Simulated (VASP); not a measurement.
# SiC (F-43m) in VASP: G0W0 quasiparticle levels with PBE

Aim: the G0W0 quasiparticle levels of SiC with PBE.

Everything below comes from runs of VASP 6.6.1. Logs are shortened: lines on timing, memory, paths and dates and some standing lists are left out, and cuts for length are marked.

## (1) The cell of the first run

It takes space group F-43m (No. 216, cubic). The conventional cell has a = 4.356 Å, b = 4.356 Å, c = 4.356 Å, α = 90.00°, β = 90.00°, γ = 90.00°. Within 2.5 Å of Si (site symmetry -43m) lie 4 C at 1.89 Å. Within 2.5 Å of C (site symmetry -43m) lie 4 Si at 1.89 Å.

## (2) G0W0 quasiparticle levels, PBE

File POSCAR:

```
SiC
1.0
    0.0000000000      2.1780523454      2.1780523454
    2.1780523454      0.0000000000      2.1780523454
    2.1780523454      2.1780523454      0.0000000000
Si C
1 1
Direct
    0.0000000000      0.0000000000      0.0000000000
    0.2500000000      0.2500000000      0.2500000000
```

File INCAR.step1:

```
ALGO = Normal ; EDIFF = 1E-8
ENCUT = 500 ; GGA = PE
ISMEAR = 0 ; LASPH = True
LCHARG = False ; LREAL = False
LWAVE = True ; NELM = 60
PREC = Accurate ; SIGMA = 0.01
```

File INCAR.step2:

```
ALGO = Exact ; EDIFF = 1E-8
ENCUT = 500 ; GGA = PE
ISMEAR = 0 ; ISTART = 1
LASPH = True ; LCHARG = False
LOPTICS = True ; LREAL = False
LWAVE = True ; NBANDS = 146
NELM = 1 ; PREC = Accurate
SIGMA = 0.01
```

File INCAR.step3:

```
ALGO = EVGW0 ; EDIFF = 1E-8
ENCUT = 500 ; ENCUTGW = 200
GGA = PE ; ISMEAR = 0
ISTART = 1 ; LASPH = True
LCHARG = False ; LREAL = False
LWAVE = False ; NBANDS = 146
NBANDSGW = 12 ; NELMGW = 1
NOMEGA = 96 ; OMEGAMAX = 20
PREC = Accurate ; PRECFOCK = Fast
SIGMA = 0.01
```

File KPOINTS:

```
k-points
0
Gamma
  6 6 6
```

Potentials or basis: VASP PAW PBE potentials, release 64 (Si_GW, C_GW).

Command:

```bash
> cat potpaw_PBE.64/Si_GW/POTCAR potpaw_PBE.64/C_GW/POTCAR > POTCAR
> cp INCAR.step1 INCAR
> mpirun -np 1 vasp_std > vasp.out
> cp INCAR.step2 INCAR
> mpirun -np 1 vasp_std > vasp.out
> cp INCAR.step3 INCAR
> mpirun -np 1 vasp_std > vasp.out
```

OUTCAR:

```text
EDIFF = 1E-8
   ENCUT = 500
   ENCUTGW = 200
   GGA = PE
   ISMEAR = 0
   ISTART = 1
   LASPH = True
   LREAL = False
   NELMGW = 1
   PREC = Accurate
   PRECFOCK = Fast

 ion  position               nearest neighbor table
   1  0.000  0.000  0.000-   2 1.89   2 1.89   2 1.89   2 1.89
   2  0.250  0.250  0.250-   1 1.89   1 1.89   1 1.89   1 1.89

  LATTYP: Found a face centered cubic cell.
 ALAT       =     4.3561046908

  Lattice vectors:

 A1 = (   0.0000000000,   2.1780523454,   2.1780523454)
 A2 = (   2.1780523454,   0.0000000000,   2.1780523454)
 A3 = (   2.1780523454,   2.1780523454,   0.0000000000)

Analysis of symmetry for initial positions (statically):
=====================================================================
 Subroutine PRICEL returns:
 Original cell was already a primitive cell.

 Routine SETGRP: Setting up the symmetry group for a
 face centered cubic supercell.

 Subroutine GETGRP returns: Found 24 space group operations
 (whereof 24 operations were pure point group operations)
 out of a pool of 48 trial point group operations.

The static configuration has the point symmetry T_d .

Analysis of symmetry for dynamics (positions and initial velocities):
=====================================================================
 Subroutine PRICEL returns:
 Original cell was already a primitive cell.

 Routine SETGRP: Setting up the symmetry group for a
 face centered cubic supercell.

 Subroutine GETGRP returns: Found 24 space group operations
 (whereof 24 operations were pure point group operations)
 out of a pool of 48 trial point group operations.

The dynamic configuration has the point symmetry T_d .

 Subroutine INISYM returns: Found 24 space group operations
 (whereof 24 operations are pure point group operations),
 and found     1 'primitive' translations

----------------------------------------------------------------------------------------

[... 79 lines left out ...]
   LSORBIT =      F    spin-orbit coupling
   LASPH  =      T    aspherical Exc in radial PAW
   ENCUT  =  500.0 eV  36.75 Ry    6.06 a.u.   5.62  5.62  5.62*2*pi/ulx,y,z
   NELM   =     60;   NELMIN=  2; NELMDL=  0     # of ELM steps
   EDIFF  = 0.1E-07   stopping-criterion for ELM
   LREAL  =      F    real-space projection
   EDIFFG = 0.1E-06   stopping-criterion for IOM
   NSW    =      0    number of steps for IOM
   IBRION =     -1    ionic relax: 0-MD 1-quasi-New 2-CG
   NFREE  =      0    steps in history (QN), initial steepest desc. (CG)
   ISIF   =      0    stress and relaxation
   ISYM   =      3    0-nonsym 1-usesym 2-fastsym
   POTIM  = 0.5000    time-step for ionic-motion
   TEBEG  =    0.0;   TEEND  =   0.0 temperature during run
   PSTRESS=    0.0 pullay stress
   NELECT =       8.0000    total number of electrons
   NUPDOWN=      -1.0000    fix difference up-down
   EMIN   =  10.00;   EMAX   =-10.00  energy-range for DOS
   EFERMI =   0.00;   METHOD = LEGACY
   ISMEAR =     0;   SIGMA  =   0.01  broadening in eV -4-tet -1-fermi 0-gaus
   EFERMI_NEDOS =   21; number of points for ismear=-14 and -15
   IALGO  =     38    algorithm
   IMIX   =      4    mixing-type and parameters
     AMIX     =   0.40;   BMIX     =  1.00
     AMIX_MAG =   1.60;   BMIX_MAG =  1.00
  volume/ion in A,a.u.               =      10.33        69.73
  Fermi-wavevector in a.u.,A,eV,Ry     =   1.193145  2.254717 19.369182  1.423595
  Thomas-Fermi vector in A             =   2.329166
   LORBIT       =      0    0 simple, 1 ext, 2 COOP (PROOUT), +10 PAW based schemes
   GGA     = PE    functional components
   LHFCALC =     T    Hartree Fock is set to
   PRECFOCK=fast      Normal, Fast or Accurate (Low or Medium for compatibility)
   ENCUT4O =  -1.0   cutoff for four orbital integrals eV
   NKREDX  =     1    reduce k-point grid by
   NKREDY  =     1    reduce k-point grid by
   NKREDZ  =     1    reduce k-point grid by
   AEXX    =    1.0000 exact exchange contribution
   HFSCREEN=    0.0000 screening length (either q_TF or 0.3 A-1)
   HFSCREENC=   0.0000 screening length for correlation (either q_TF or 0.3 A-1)
   ENCUTFOCK=  -1.0 apply spherical cutoff to Coloumb kernel
   IVDW    =     0    specifies the selected vdW correction
   LEPSILON=     F    determine dielectric tensor
   LRPA    =     F    only Hartree local field effects (RPA)
   LRPAFORCE           =     F    calculate RPA forces
   ENCUTGW             = 200.0    cutoff for response function in eV
   ENCUTGWSOFT         = 160.0    soft cutoff for Coulomb kernel in GW response function in eV
   ENCUTLF             =  -1.0    cutoff for local field effects
   NELMGW              =     1    number of iterations in solving QP/BSE equation
   NELMHF              =     1    number of iterations in the inner HF iteration
   NKREDLFX            =     1    NKREDLFY  =   1   NKREDLFZ  =   1
 non-spin polarized calculation
 Gauss-broadening in eV      SIGMA  =   0.01
  energy-cutoff  :      500.00
  volume of cell :       20.66
 maximum number of plane-waves:       544
 NGX is ok and might be reduce to    24
   NGX = 11   NGY = 11   NGZ = 11
 maximum number of plane-waves:       138

 QP shifts <psi_nk| G(iteration)W_0 |psi_nk>: iteration 1
 for sc-GW calculations column KS-energies equals QP-energies in previous step
 and V_xc(KS)=  KS-energies - (<T + V_ion + V_H > + <T+V_H+V_ion>^1  + <V_x>^1)

 k-point   1 :       0.0000    0.0000    0.0000
  band No.  KS-energies  QP-energies   sigma(KS)   V_xc(KS)     V^pw_x(r,r')   Z            occupation Imag(sigma)

      1      -7.6307      -8.7341     -14.2750     -12.7407     -21.7000       0.7192       2.0000       1.3021
      2       7.7898       7.0620     -15.7324     -14.8088     -17.4320       0.7879       2.0000       0.0254
      3       7.7898       7.0620     -15.7324     -14.8088     -17.4320       0.7879       2.0000       0.0254
      4       7.7898       7.0620     -15.7324     -14.8088     -17.4320       0.7879       2.0000       0.0254
      5      14.0326      14.4189     -12.6852     -13.1810      -7.3902       0.7790       0.0000      -0.0705
      6      15.0962      15.5822     -10.9356     -11.5486      -5.7592       0.7928       0.0000      -0.0668
      7      15.0962      15.5822     -10.9356     -11.5486      -5.7592       0.7928       0.0000      -0.0668
      8      15.0962      15.5822     -10.9356     -11.5486      -5.7592       0.7928       0.0000      -0.0668
      9      22.2861      22.8245     -10.7440     -11.4320      -4.5118       0.7825       0.0000      -0.2394
     10      22.2861      22.8245     -10.7440     -11.4320      -4.5118       0.7825       0.0000      -0.2394
     11      24.2677      24.4319      -9.5818      -9.7953      -2.9125       0.7694       0.0000      -0.3792
     12      25.0605      25.2315     -10.0495     -10.2735      -2.9612       0.7636       0.0000      -0.6757
[... 228 lines left out ...]
      1      -2.4366      -3.4299     -15.8272     -14.4548     -21.9219       0.7238       2.0000       0.5763
      2       0.4928      -0.4789     -13.9905     -12.6676     -18.0580       0.7346       2.0000       0.2110
      3       3.2745       2.3146     -14.1373     -12.8679     -17.0711       0.7562       2.0000       0.0669
      4       3.3983       2.4676     -13.7176     -12.4969     -16.3997       0.7624       2.0000       0.0586
      5      11.7801      12.0691     -11.3588     -11.7201      -6.9030       0.8001       0.0000      -0.0517
      6      14.8824      15.3399     -11.1346     -11.7075      -6.0836       0.7985       0.0000      -0.0632
      7      18.6234      19.0913     -11.3838     -11.9990      -4.9199       0.7604       0.0000      -0.1889
      8      20.0070      20.6085     -12.1724     -12.9622      -5.7183       0.7617       0.0000      -0.1956
      9      21.9715      22.5229     -12.1775     -12.9286      -4.6011       0.7342       0.0000      -0.3821
     10      25.4936      25.9186     -11.2730     -11.8337      -3.7852       0.7579       0.0000      -0.5772
     11      28.9384      29.6330     -12.3127     -13.2346      -4.4973       0.7535       0.0000      -0.7828
     12      31.8949      32.2905     -12.0142     -12.5343      -4.0113       0.7606       0.0000      -1.1606
```

Wall time 5.5 min (1 thread of AMD EPYC 9R45 (Zen 5), shared host); peak memory 0.53 GiB.

What came out:

```yaml
Quasiparticle_gap: 2.23 eV
Least_direct_quasiparticle_gap: 5.63 eV
Band_gap_of_the_starting_levels_on_the_mesh: 1.35 eV
Least_direct_gap_of_the_starting_levels_on_the_mesh: 4.54 eV
```

Caveat: the k points lie up to 0.42 Å⁻¹ apart; bands, screening cutoff and mesh are small and nothing is extrapolated, so the quasiparticle values aren't converged.
